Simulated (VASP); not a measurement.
# KI in VASP: vibrations by perturbation theory with PBE

Aim: the vibrations by perturbation theory of KI with PBE.

All numbers are computed with VASP 6.6.1; they aren't measurements. Logs are shortened: lines on timing, memory, paths and dates and some standing lists are left out, and cuts for length are marked.

### 1 The cell of the first run

The cell holds a sheet with vacuum, 2 atoms: a = 4.900 Å, b = 4.900 Å, c = 23.800 Å, α = 90.00°, β = 90.00°, γ = 90.01°.

### 2 Vibrations by perturbation theory, PBE

INCAR

```
SYSTEM = KI
PREC = Accurate ; ENCUT = 520
EDIFF = 1E-8 ; ISMEAR = 0
SIGMA = 0.01 ; LREAL = .FALSE.
LASPH = .TRUE. ; NELM = 120
ALGO = Normal ; ISIF = 2
LWAVE = .FALSE. ; LCHARG = .FALSE.
GGA = PE ; IBRION = 8
NSW = 1 ; GGA_COMPAT = .FALSE.
NELMDL = -8
```

KPOINTS

```
regular mesh
0
G
  6 6 1
  0 0 0
```

POSCAR

```
KI
1.0
    4.8902226325      0.3102990086      0.0000000000
   -0.3114385447      4.8901501923      0.0000000000
    0.0000000000      0.0000000000     23.8000000000
K I
1 1
Direct
    0.0000000000      0.0000000000      0.2941176471
    0.5000000000      0.5000000000      0.2941176471
```

Potentials or basis: VASP PAW PBE potentials, release 64 (K_sv, I).

Command:

```console
$ cat potpaw_PBE.64/K_sv/POTCAR potpaw_PBE.64/I/POTCAR > POTCAR
$ mpirun -np 1 vasp_std > vasp.out
```

OUTCAR:

```text
SYSTEM = KI
   PREC = Accurate
   ENCUT = 520
   EDIFF = 1E-8
   ISMEAR = 0
   LREAL = .FALSE.
   LASPH = .TRUE.
   NELM = 120
   ISIF = 2
   GGA = PE
   IBRION = 8
   NSW = 1
   NELMDL = -8

 ion  position               nearest neighbor table
   1  0.000  0.000  0.294-   2 3.46   2 3.46   2 3.47   2 3.47
   2  0.500  0.500  0.294-   1 3.46   1 3.46   1 3.47   1 3.47

  LATTYP: Found a base centered orthorhombic cell.
 ALAT       =     6.9289202343
 B/A-ratio  =     1.0002330522
 C/A-ratio  =     3.4348786240

  Lattice vectors:

 A1 = (   4.8902226325,   0.3102990086,   0.0000000000)
 A2 = (  -0.3114385447,   4.8901501923,   0.0000000000)
 A3 = (   0.0000000000,   0.0000000000,  23.8000000000)

Analysis of symmetry for initial positions (statically):
=====================================================================
 Subroutine PRICEL returns:
 Original cell was already a primitive cell.

 Routine SETGRP: Setting up the symmetry group for a
 base centered orthorhombic supercell.

 Subroutine GETGRP returns: Found  8 space group operations
 (whereof  4 operations were pure point group operations)
 out of a pool of  8 trial point group operations.

The static configuration has the point symmetry C_2v.
 The point group associated with its full space group is D_2h.

Analysis of symmetry for dynamics (positions and initial velocities):
=====================================================================
 Subroutine PRICEL returns:
 Original cell was already a primitive cell.

 Routine SETGRP: Setting up the symmetry group for a
 base centered orthorhombic supercell.

 Subroutine GETGRP returns: Found  8 space group operations
 (whereof  4 operations were pure point group operations)
 out of a pool of  8 trial point group operations.

The dynamic configuration has the point symmetry C_2v.
 The point group associated with its full space group is D_2h.

 Subroutine INISYM returns: Found  8 space group operations
[... 345 lines left out ...]
  external PRESSURE =       0.0187678 kB  Pullay stress =       0.0000000 kB

 VOLUME and BASIS-vectors are now :
 -----------------------------------------------------------------------------
  energy-cutoff  :      520.00
  volume of cell :      571.45
      direct lattice vectors                 reciprocal lattice vectors
     4.890222633  0.310299009  0.000000000     0.203666626  0.012970898  0.000000000
    -0.311438545  4.890150192  0.000000000    -0.012923438  0.203669643  0.000000000
     0.000000000  0.000000000 23.800000000     0.000000000  0.000000000  0.042016807

 POSITION                                       TOTAL-FORCE (eV/Angst)
 -----------------------------------------------------------------------------------
      0.00000      0.00000      7.00000        -0.000000     -0.000000      0.000000
      2.28939      2.60022      7.00000         0.000000      0.000000     -0.000000
 -----------------------------------------------------------------------------------
    total drift:                               -0.000000     -0.000000      0.000008

  FREE ENERGIE OF THE ION-ELECTRON SYSTEM (eV)
  ---------------------------------------------------
  free  energy   TOTEN  =        -5.2943317740 eV

  energy  without entropy=       -5.2943317740  energy(sigma->0) =       -5.29433177

[... ionic steps 2 to 3 ...]

--------------------------------------- Ionic step        4  -------------------------------------------

------------------------ aborting loop because EDIFF is reached ----------------------------------------
[... 11 lines left out ...]
[... ionic steps 8 to 8 ...]

--------------------------------------- Ionic step        9  -------------------------------------------

 Free energy of the ion-electron system (eV)
  ---------------------------------------------------
  ---------------------------------------------------
  free energy    TOTEN  =        -0.10302048 eV

  energy without entropy =       -0.10302048

------------------------ aborting loop because EDIFF is reached ----------------------------------------

 INTERNAL STRAIN TENSOR  FOR ION    2  DIRECTION 3   (eV/Angst):
 -----------------------------------------------------------------------------
     0.00223 -0.00008  0.00000
    -0.00008  0.00221  0.00000
     0.00000  0.00000  0.01563

 INTERNAL STRAIN TENSOR FOR ION    2 for displacements in x,y,z  (eV/Angst):
          X           Y           Z          XY          YZ          ZX
  --------------------------------------------------------------------------------
  x     0.00000     0.00000     0.00000     0.00000     0.00000     0.00000
  y     0.00000     0.00000     0.00000     0.00000     0.00000     0.00000
  z     0.00000    -0.00000     0.00000     0.00000     0.00000     0.00000

 SECOND DERIVATIVES (NOT SYMMETRIZED)
 ------------------------------------
               1X          1Y          1Z          2X          2Y          2Z
  1X    -1.404022   -0.002768    0.000000    1.404022    0.002768    0.000000
  1Y    -0.002768   -1.404728    0.000000    0.002768    1.404728    0.000000
  1Z     0.000000    0.000000   -0.323146    0.000000    0.000000    0.323146
  2X     1.392654    0.002724    0.000000   -1.392654   -0.002724    0.000000
  2Y     0.002724    1.393349    0.000000   -0.002724   -1.393349    0.000000
  2Z     0.000000    0.000000    0.321657    0.000000    0.000000   -0.321657

 Eigenvectors and eigenvalues of the dynamical matrix
 ----------------------------------------------------

   1 f  =    3.388834 THz    21.292675 2PiTHz  113.039350 cm-1    14.015087 meV
             X         Y         Z           dx          dy          dz
      0.000000  0.000000  7.000000     0.578336    0.656858    0.000000
      2.289392  2.600225  7.000000    -0.319708   -0.363115    0.000000
[... 21 lines left out ...]
   6 f/i=    0.005845 THz     0.036725 2PiTHz    0.194969 cm-1     0.024173 meV
             X         Y         Z           dx          dy          dz
      0.000000  0.000000  7.000000    -0.319708   -0.363115    0.000000
      2.289392  2.600225  7.000000    -0.578336   -0.656858    0.000000

--------------------------------------------------------------------------------------------------------

 ELASTIC MODULI CONTR FROM IONIC RELAXATION (kBar)
 Direction    XX          YY          ZZ          XY          YZ          ZX
 --------------------------------------------------------------------------------
 XX           0.0000      0.0000      0.0000      0.0000      0.0000      0.0000
 YY           0.0000     -0.0000      0.0000      0.0000      0.0000      0.0000
 ZZ           0.0000      0.0000      0.0000      0.0000      0.0000      0.0000
 XY           0.0000      0.0000      0.0000      0.0000      0.0000      0.0000
 YZ           0.0000      0.0000      0.0000      0.0000      0.0000      0.0000
 ZX           0.0000      0.0000      0.0000      0.0000      0.0000      0.0000
 --------------------------------------------------------------------------------
```

stdout:

```text
POSCAR found type information on POSCAR K I
 POSCAR found :  2 types and       2 ions
 scaLAPACK will be used
 LDA part: xc-table for (Slater+PW92), standard interpolation
 POSCAR, INCAR and KPOINTS ok, starting setup
 FFT: planning ... GRIDC
 FFT: planning ... GRID_SOFT
 FFT: planning ... GRID
 WAVECAR not read
 entering main loop
 Linear response reoptimize wavefunctions to high precision
 Linear response DOF=           4
 Linear response progress:
 first order change of Fermi-energy   0.19860E-04
 force on displaced ion       1 direction 1 :  -1.404  -0.003   0.000
 Linear response progress:
 first order change of Fermi-energy  -0.30247E-02
 force on displaced ion       1 direction 3 :   0.000   0.000  -0.323
 Linear response progress:
 first order change of Fermi-energy  -0.76513E-04
 force on displaced ion       2 direction 1 :  -1.393  -0.003   0.000
 Linear response progress:
 first order change of Fermi-energy  -0.25872E-03
 force on displaced ion       2 direction 3 :  -0.000  -0.000  -0.322
 Linear response finished
```

It took 10 min on 1 thread of Intel Xeon 6975P-C (Granite Rapids), shared host; peak memory 1.1 GiB.

What came out:

```
Highest phonon frequency at Γ, LO-TO splitting left out : 113 cm⁻¹
```

Phonon frequencies in cm⁻¹ (negative: imaginary):
```csv
q point,frequencies
"(0.000, 0.000, 0.000)",0 0 0 54 113 113
```

Caveat: spin-orbit coupling is left out, which moves the levels of the heavy elements.
